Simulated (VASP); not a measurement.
# Cs2Al2H15N8 (a cell with a defect) in VASP: further runs, part 2 of 2

VASP 6.6.1. The steps go on from the part before.

### 3 Single point, PBEsol

INCAR

```
  PREC = Accurate
  ENCUT = 520
  EDIFF = 1E-6
  ISMEAR = -1
  SIGMA = 0.05
  LREAL = F
  LASPH = T
  NELM = 120
  ALGO = Normal
  ISIF = 2
  LWAVE = F
  LCHARG = F
  GGA = PS
  NBANDS = 58
  GGA_COMPAT = F
```

KPOINTS

```
regular mesh
0
Gamma
  1 1 2
```

POSCAR

```
Cs2Al2H15N8
1.0
    7.5811370000      0.0000000000      0.0000000000
    0.0000000000      7.5811370000      0.0000000000
    0.0000000000      0.0000000000      5.3147110000
Cs Al H N
2 2 15 8
Direct
    0.0430806091      0.4733458847      0.7409998399
    0.4435614341      0.0008705818      0.2291940239
    0.4961920620      0.4833180036      0.0318549776
    0.0298504037      0.0075054705      0.0443674172
    0.1755937137     -0.0760967649      0.6440801767
    0.7524992623      1.0889791333      0.9764030443
    0.5550222876      0.7947620522      0.8943289673
    0.3112725703      0.5552201471      0.2868076928
    0.6454704618      0.4405275884      0.4283393772
    0.9990058219      0.1194807586      0.4112923544
   -0.0302065508      0.7962921657      0.3917240279
    0.2814221666      0.0931918260      0.7311027824
    0.8682866435      1.0785585328      0.6934149383
    0.5556818192      0.3362424396      0.7064730331
    0.4209526882      0.6897382279      0.7057580365
    0.1986245599      0.3907329468      0.2442089513
    0.7476319185      0.5550222876      0.2360429382
    0.8832316314      0.2394891426      0.2646616157
    0.1189267520      0.7214485110      0.2213102462
    0.2060245053     -0.0029942738      0.8063655766
    0.8274484421      1.0145839602      0.8575819080
    0.5482291113      0.2730724956      0.8645813479
    0.5314110535      0.6609298843      0.8196870912
    0.2727559204      0.4765512086      0.1505067726
    0.6273729125      0.5635961994      0.3350323282
    1.0112994924      0.2076205720      0.2874662423
    0.0838396668      0.8438443996      0.2881247917
```

Potentials or basis: VASP PAW PBE potentials, release 64 (Cs_sv, Al, H, N).

Started as:

```sh
> cat potpaw_PBE.64/Cs_sv/POTCAR potpaw_PBE.64/Al/POTCAR potpaw_PBE.64/H/POTCAR potpaw_PBE.64/N/POTCAR > POTCAR
> mpirun -np 1 vasp_std > vasp.out
```

OUTCAR:

```text
PREC = Accurate
   ENCUT = 520
   EDIFF = 1E-6
   ISMEAR = -1
   LREAL = F
   LASPH = T
   NELM = 120
   ISIF = 2
   GGA = PS

 ion  position               nearest neighbor table
   1  0.043  0.473  0.741-
   2  0.444  0.001  0.229-
   3  0.496  0.483  0.032-  23 1.78  24 1.81  22 1.87  25 1.99   8 2.02  14 2.11
   4  0.030  0.008  0.044-  21 1.83  27 1.84  20 1.84  26 2.00
   5  0.176  0.924  0.644-  20 1.05
   6  0.752  0.089  0.976-  21 1.02
   7  0.555  0.795  0.894-  23 1.10
   8  0.311  0.555  0.287-  24 0.98   3 2.02
   9  0.645  0.441  0.428-  25 1.07
  10  0.999  0.119  0.411-  26 0.94
  11  0.970  0.796  0.392-  27 1.09
  12  0.281  0.093  0.731-  20 1.01
  13  0.868  0.079  0.693-  21 1.05
  14  0.556  0.336  0.706-  22 0.97   3 2.11
  15  0.421  0.690  0.706-  23 1.06
  16  0.199  0.391  0.244-  24 0.99
  17  0.748  0.555  0.236-  25 1.05
  18  0.883  0.239  0.265-  26 1.01
  19  0.119  0.721  0.221-  27 1.03
  20  0.206  0.997  0.806-  12 1.01   5 1.05   4 1.84
  21  0.827  0.015  0.858-   6 1.02  13 1.05   4 1.83
  22  0.548  0.273  0.865-  14 0.97   3 1.87
  23  0.531  0.661  0.820-  15 1.06   7 1.10   3 1.78
  24  0.273  0.477  0.151-   8 0.98  16 0.99   3 1.81
  25  0.627  0.564  0.335-  17 1.05   9 1.07   3 1.99
  26  0.011  0.208  0.287-  10 0.94  18 1.01   4 2.00
  27  0.084  0.844  0.288-  19 1.03  11 1.09   4 1.84

  LATTYP: Found a simple tetragonal cell.
 ALAT       =     7.5811370000
 C/A-ratio  =     0.7010440518

  Lattice vectors:

 A1 = (   7.5811370000,   0.0000000000,   0.0000000000)
 A2 = (   0.0000000000,   7.5811370000,   0.0000000000)
 A3 = (   0.0000000000,   0.0000000000,   5.3147110000)

Analysis of symmetry for initial positions (statically):
=====================================================================
 Subroutine PRICEL returns:
 Original cell was already a primitive cell.

 Routine SETGRP: Setting up the symmetry group for a
 simple tetragonal supercell.

[... 173 lines left out ...]
   IVDW    =     0    specifies the selected vdW correction
   LEPSILON=     F    determine dielectric tensor
   LRPA    =     F    only Hartree local field effects (RPA)
 non-spin polarized calculation
  energy-cutoff  :      520.00
  volume of cell :      305.46
 maximum number of plane-waves:      8252
   NGX = 29   NGY = 29   NGZ = 19

 number of electron      79.0000001 magnetization

 Free energy of the ion-electron system (eV)
  ---------------------------------------------------
  ext. energy  EPLUGINS =         0.00000000
  ---------------------------------------------------
  free energy    TOTEN  =      -136.25990937 eV

  energy without entropy =     -136.20383232  energy(sigma->0) =     -136.23187085

 E-fermi :   0.5817     XC(G=0):  -8.3424

 val. band max:        0.5047826455   @ k =   0.0000   0.0000   0.5000
 cond. band min:       0.6494187178   @ k =   0.0000   0.0000   0.0000
 fundamental gap:      0.1446360723
 Fermi energy:         0.5817175973

 k-point     1 :       0.0000    0.0000    0.0000
  band No.  band energies     occupation
      1     -20.5008      2.00000
      2     -19.9822      2.00000
      3     -15.7972      2.00000
      4     -15.4519      2.00000
      5     -14.8947      2.00000
      6     -14.8056      2.00000
[... 43 lines left out ...]
     50       6.8729      0.00000
     51       6.9656      0.00000

 k-point     2 :       0.0000    0.0000    0.5000
  band No.  band energies     occupation
      1     -20.4882      2.00000
      2     -19.9717      2.00000
      3     -15.7583      2.00000
      4     -15.3956      2.00000
      5     -14.8054      2.00000
      6     -14.6823      2.00000
[... 43 lines left out ...]
     50       6.7805      0.00000
     51       7.1052      0.00000
 [bands above 51 left out]

------------------------ aborting loop because EDIFF is reached ----------------------------------------

  FORCE on cell =-STRESS in cart. coord.  units (eV):
  Direction    XX          YY          ZZ          XY          YZ          ZX
  --------------------------------------------------------------------------------------
  -------------------------------------------------------------------------------------
  Total        9.1964114      6.5009469      9.0337485      0.2465440     -5.0393027     -0.2014239
  in kB       48.2370377     34.0987815     47.3838381      1.2931732    -26.4321617     -1.0565090
  external PRESSURE =      43.2398858 kB  Pullay stress =       0.0000000 kB

 VOLUME and BASIS-vectors are now :
 -----------------------------------------------------------------------------
  energy-cutoff  :      520.00
  volume of cell :      305.46
      direct lattice vectors                 reciprocal lattice vectors
     7.581137000  0.000000000  0.000000000     0.131906335  0.000000000  0.000000000
     0.000000000  7.581137000  0.000000000     0.000000000  0.131906335  0.000000000
     0.000000000  0.000000000  5.314711000     0.000000000  0.000000000  0.188156985

 POSITION                                       TOTAL-FORCE (eV/Angst)
 -----------------------------------------------------------------------------------
      0.32660      3.58850      3.93820        -0.597501      0.076545     -0.325914
      3.36270      0.00660      1.21810         0.691858      0.140939      0.569355
      3.76170      3.66410      0.16930         0.799563     -1.224333      0.930147
      0.22630      0.05690      0.23580         0.243963      0.818195     -0.284240
      1.33120      7.00424      3.42310        -0.259627      0.140413      0.547805
      5.70480      0.67456      5.18930        -0.922354      0.780633     -1.070368
[... 19 lines left out ...]
      0.08566      1.57400      1.52780         0.788718      1.858502     -3.659375
      0.63560      6.39730      1.53130        -2.003467     -1.940886      1.370499
 -----------------------------------------------------------------------------------
    total drift:                                0.000640      0.000410     -0.001031

  FREE ENERGIE OF THE ION-ELECTRON SYSTEM (eV)
  ---------------------------------------------------
  free  energy   TOTEN  =      -136.2599093723 eV

  energy  without entropy=     -136.2038323213  energy(sigma->0) =     -136.23187085
```

OSZICAR:

```text
N       E                     dE             d eps       ncg     rms          rms(c)
DAV:   1     0.402860812977E+03    0.40286E+03   -0.34947E+04   232   0.117E+03
DAV:   2    -0.107765813937E+03   -0.51063E+03   -0.49087E+03   288   0.247E+02
DAV:   3    -0.156159718448E+03   -0.48394E+02   -0.48005E+02   288   0.802E+01
[... 12 lines left out ...]
DAV:  16    -0.136259883118E+03   -0.18611E-04   -0.69889E-04   272   0.679E-02    0.399E-02
DAV:  17    -0.136259909197E+03   -0.26080E-04   -0.63048E-05   256   0.326E-02    0.357E-02
DAV:  18    -0.136259912950E+03   -0.37522E-05   -0.15419E-05   264   0.138E-02    0.250E-02
DAV:  19    -0.136259908658E+03    0.42919E-05   -0.43342E-05   272   0.139E-02    0.410E-03
DAV:  20    -0.136259909372E+03   -0.71450E-06   -0.40627E-06   256   0.683E-03
   1 F= -.13625991E+03 E0= -.13623187E+03  d E =-.560771E-01
```

stdout:

```text
POSCAR found type information on POSCAR CsAlH N
 POSCAR found :  4 types and      27 ions
 scaLAPACK will be used
 -----------------------------------------------------------------------------
|                                                                             |
|                                                                             |
|     You have a (more or less) 'large supercell' and for larger cells it     |
|     might be more efficient to use real-space projection operators.         |
|     Therefore, try LREAL= Auto in the INCAR file.                           |
|     Mind: For very accurate calculation, you might also keep the            |
|     reciprocal projection scheme (i.e. LREAL=.FALSE.).                      |
|                                                                             |
 -----------------------------------------------------------------------------

 -----------------------------------------------------------------------------
|                                                                             |
|                                                                             |
|     You enforced a specific xc type in the INCAR file but a different       |
|     I HOPE YOU KNOW WHAT YOU ARE DOING!                                     |
|                                                                             |
 -----------------------------------------------------------------------------

 LDA part: xc-table for (Slater+PW92), standard interpolation
 POSCAR, INCAR and KPOINTS ok, starting setup
 FFT: planning ... GRIDC
 FFT: planning ... GRID_SOFT
 FFT: planning ... GRID
 WAVECAR not read
 entering main loop
```

Run time: 3.4 min. Hardware: 1 thread of Intel Xeon 8259CL, shared host; peak memory 0.33 GiB.

What came out:

```yaml
Free_energy: -136.2599 eV
Pressure: 4.3 GPa
Largest_force: 4.957 eV/Å
Band_gap_on_the_k_mesh: zero (an odd number of electrons rules out a gap without spin polarisation)
```

Forces on the atoms (eV/Å):
```
Cs  -0.598  0.077 -0.326
Cs   0.692  0.141  0.569
Al   0.800 -1.224  0.930
Al   0.244  0.818 -0.284
H   -0.260  0.140  0.548
H   -0.922  0.781 -1.070
H    0.257 -2.440 -1.142
H    0.440  1.770  1.896
H   -0.436  1.053  0.114
H    0.147 -3.025  3.924
H    1.114  1.218 -0.684
H    0.620  0.808  0.382
H   -1.015 -0.059  0.815
H    0.454  1.154 -3.278
H    1.024 -0.317  0.240
H   -1.122 -1.758  0.217
H   -0.062  0.721  0.312
H   -0.926  0.845 -0.392
H    0.674 -0.117 -0.489
N   -0.125 -0.795 -0.813
N    0.880 -0.872  0.018
N   -0.465 -0.922  3.281
N   -0.896  3.889 -0.207
N   -0.154  0.335 -0.901
N    0.849 -2.139 -1.373
N    0.789  1.859 -3.659
N   -2.003 -1.941  1.370
```

Caveat: the k points lie up to 0.83 Å⁻¹ apart, too coarse for converged energies and pressures of a metal; the atoms stand as in a frame of molecular dynamics; the PAW data sets were made with another functional, which shifts forces and pressure a little; spin-orbit coupling is left out, which moves the levels of the heavy elements; an odd number of electrons without spin polarisation forces a metal; a magnetic or distorted state may lie lower.

### 4 Single point, PBEsol

INCAR

```
ALGO = Normal ; EDIFF = 1E-6
ENCUT = 520 ; GGA = PS
GGA_COMPAT = F ; ISIF = 2
ISMEAR = -1 ; LASPH = T
LCHARG = T ; LELF = T
LREAL = F ; LVHAR = T
LWAVE = F ; NBANDS = 58
NELM = 120 ; PREC = Accurate
SIGMA = 0.05
```

KPOINTS

```
k-points
0
Gamma
  1 1 2
```

POSCAR

```
Cs2Al2H15N8
1.0
    7.5811370000      0.0000000000      0.0000000000
    0.0000000000      7.5811370000      0.0000000000
    0.0000000000      0.0000000000      5.3147110000
Cs Al H N
2 2 15 8
Direct
    0.0366040081      0.4659723205      0.7336993488
    0.4427304242      0.0178864991      0.2280838977
    0.5097520332      0.5040009170      0.0490148947
    0.0323566241      0.0011607758      0.0368035063
    0.1651599226     -0.0664148399      0.6107763903
    0.6948430031      0.9633911114      0.8411181718
    0.6798452528      0.6645177366      0.8514479903
    0.2481685795      0.5695847470      0.3156709744
    0.7062792824      0.5293665053      0.4443703524
    1.0977113327      0.1444770092      0.4522917615
   -0.0363006235      0.8260238537      0.3864932637
    0.3244500132      0.0404424824      0.7642372276
    0.8070029601      1.0221817651      0.6719462262
    0.6894744152      0.2331840198      0.8619847815
    0.5425571389      0.6520921598      0.6364598188
    0.2293719267      0.3853775496      0.0995726767
    0.6332691257      0.7150114818      0.3272990761
    0.9858283790      0.3074209053      0.2556300804
    0.0767035340      0.6946979061      0.1574497654
    0.1871091368      0.0111065134      0.7685836539
    0.8215654195      1.0221817651      0.8590683482
    0.5468968573      0.2820157451      0.8817600807
    0.5664189949      0.7109883386      0.7987640344
    0.2581538891      0.5215180784      0.1251620267
    0.6654410809      0.5917186301      0.2759698505
    1.0263895772      0.1772293523      0.2736743353
    0.0561525270      0.8097993744      0.2539742989
```

Started as:

```sh
> cat potpaw_PBE.64/Cs_sv/POTCAR potpaw_PBE.64/Al/POTCAR potpaw_PBE.64/H/POTCAR potpaw_PBE.64/N/POTCAR > POTCAR
> mpirun -np 1 vasp_std > vasp.out
```

Run time: 3.9 min. Hardware: 1 thread of Intel Xeon 8259CL, shared host; peak memory 0.33 GiB.

The run converged. Its results:

| Item | Value |
| --- | --- |
| Free energy | -136.2753 eV |
| Pressure | 0.4 GPa |
| Largest force | 3.379 eV/Å |
| Band gap on the k mesh | zero (an odd number of electrons rules out a gap without spin polarisation) |

Forces on the atoms (eV/Å):
```
Cs  -0.717  0.012 -0.797
Cs   0.457 -0.157  0.424
Al  -0.826 -0.072 -1.403
Al  -0.898 -0.114 -0.178
H   -0.111 -0.125  0.367
H    0.523 -0.392  2.048
H    3.291 -0.249  0.399
H    0.065 -1.100 -1.632
H   -0.586  0.365 -1.272
H   -1.377  0.920 -1.810
H   -0.901 -0.775  0.421
H   -1.477 -0.092  0.153
H    1.722  0.850 -1.964
H   -2.350  0.827  0.164
H   -0.487 -0.582 -1.718
H    0.074  0.891  1.444
H    0.224  0.831  0.198
H    0.246 -0.862  0.282
H   -0.367 -0.330  0.695
N    1.600  0.462 -0.595
N   -1.987 -0.687 -0.115
N    1.878  0.663  0.240
N   -2.736  0.301  1.960
N    1.466 -0.673  0.831
N    0.876 -1.489  1.201
N    1.180  0.088  1.534
N    1.219  1.491 -0.876
```

Stress tensor (GPa, compression positive):
```
 1.18  0.74  0.12
 0.74 -1.00 -0.42
 0.12 -0.42  0.91
```

Levels at points of the mesh, in eV from the Fermi level:
```csv
k point,band 35,band 36,band 37,band 38,band 39,band 40,band 41,band 42,band 43,band 44
"(0.00, 0.00, 0.00)",-0.84,-0.76,-0.68,-0.46,-0.14,0.04,2.76,4.40,4.60,4.88
"(0.00, 0.00, 0.50)",-0.81,-0.69,-0.56,-0.42,-0.24,-0.06,4.20,4.47,4.69,5.04
```

Caveat: the k points lie up to 0.83 Å⁻¹ apart, too coarse for converged energies and pressures of a metal; the atoms stand as in a frame of molecular dynamics; the PAW data sets were made with another functional, which shifts forces and pressure a little; spin-orbit coupling is left out, which moves the levels of the heavy elements; an odd number of electrons without spin polarisation forces a metal; a magnetic or distorted state may lie lower.

### 5 Overview

```csv
cell,gap on the mesh (eV),pressure (GPa),largest force (eV/Å)
"as given, atomic positions A",none,-0.8,4.39
"as given, atomic positions B",none,4.3,4.96
"as given, atomic positions C",none,0.4,3.38
```

Alike in all rows: task single point; level PBEsol; potentials or basis VASP PAW PBE potentials, release 64 (Cs_sv, Al, H, N); no spin polarisation; k mesh 1 × 1 × 2; cutoff (eV) 520; smearing fermi-dirac 0.05 eV.

Caveats: all runs use coarse meshes; the atoms stand as in a frame of molecular dynamics; the PAW data sets were made with another functional, which shifts forces and pressure a little; spin-orbit coupling is left out, which moves the levels of the heavy elements; an odd number of electrons without spin polarisation forces a metal; a magnetic or distorted state may lie lower.

Total energies depend on the potentials used, so only differences within one code and one set of settings carry meaning.

The gap in the log of VASP goes by the Fermi energy; the results here count the filled bands.